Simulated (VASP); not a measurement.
Wanted: the native input for a VASP 6.6.1 run.

| Item | Value |
| --- | --- |
| Task | single point |
| Functional | PBEsol |
| Potentials or basis | VASP PAW PBE potentials, release 64 (Br) |
| Cutoff | 500 eV |
| k mesh | 6 × 6 × 4 |
| Occupations | gaussian, width 0.1 eV |
| Spin | no spin polarisation |
| Dipole correction | no |
| Further INCAR settings | ALGO = Normal; EDIFF = 1e-06; NBANDS = 14 |

The structure of Br lies in POSCAR:

```
Br
1.0
    3.8131146326      0.0000000000      0.0000000000
   -1.9065573163      3.3022541394      0.0000000000
    0.0000000000      0.0000000000      4.1848419112
Br
2
Direct
    0.3333333333      0.6666666667      0.2500000000
    0.6666666667      0.3333333333      0.7500000000
```

These files were run (other wordings do the same):

INCAR

```
SYSTEM = Br
PREC     = Accurate       ! precision mode
ENCUT    = 500            ! plane-wave cutoff, eV
EDIFF    = 1E-6           ! SCF threshold, eV
ISMEAR   = 0              ! smearing method
SIGMA    = 0.1            ! smearing width, eV
LREAL    = .FALSE.        ! projectors in reciprocal space
LASPH    = .TRUE.         ! aspherical terms in the spheres
NELM     = 120            ! most SCF steps
ALGO     = Normal         ! electronic algorithm
ISIF     = 2              ! what is computed and relaxed
LWAVE    = .FALSE.        ! write WAVECAR
LCHARG   = .TRUE.         ! write CHGCAR
GGA      = PS             ! functional
LELF     = .TRUE.         ! ELF
LVHAR    = .TRUE.       
NBANDS   = 14             ! bands
GGA_COMPAT= .FALSE.
```

KPOINTS

```
Automatic mesh
0
G
  6 6 4
  0 0 0
```

Potentials or basis: VASP PAW PBE potentials, release 64 (Br).

Command:

```bash
$ cat potpaw_PBE.64/Br/POTCAR > POTCAR
$ mpirun -np 1 vasp_std > vasp.out
```

Results of the run:

```yaml
Pressure: -0.2 GPa
Band_gap_on_the_k_mesh: zero (bands 7 and 8 overlap by 2.24 eV)
```

Caveat: the k points lie up to 0.38 Å⁻¹ apart, too coarse for converged energies and pressures of a metal; the PAW data sets were made with another functional, which shifts forces and pressure a little.

It took 17 s on 1 thread of Intel Xeon 8481C, on a shared host, peak memory 0.15 GiB.
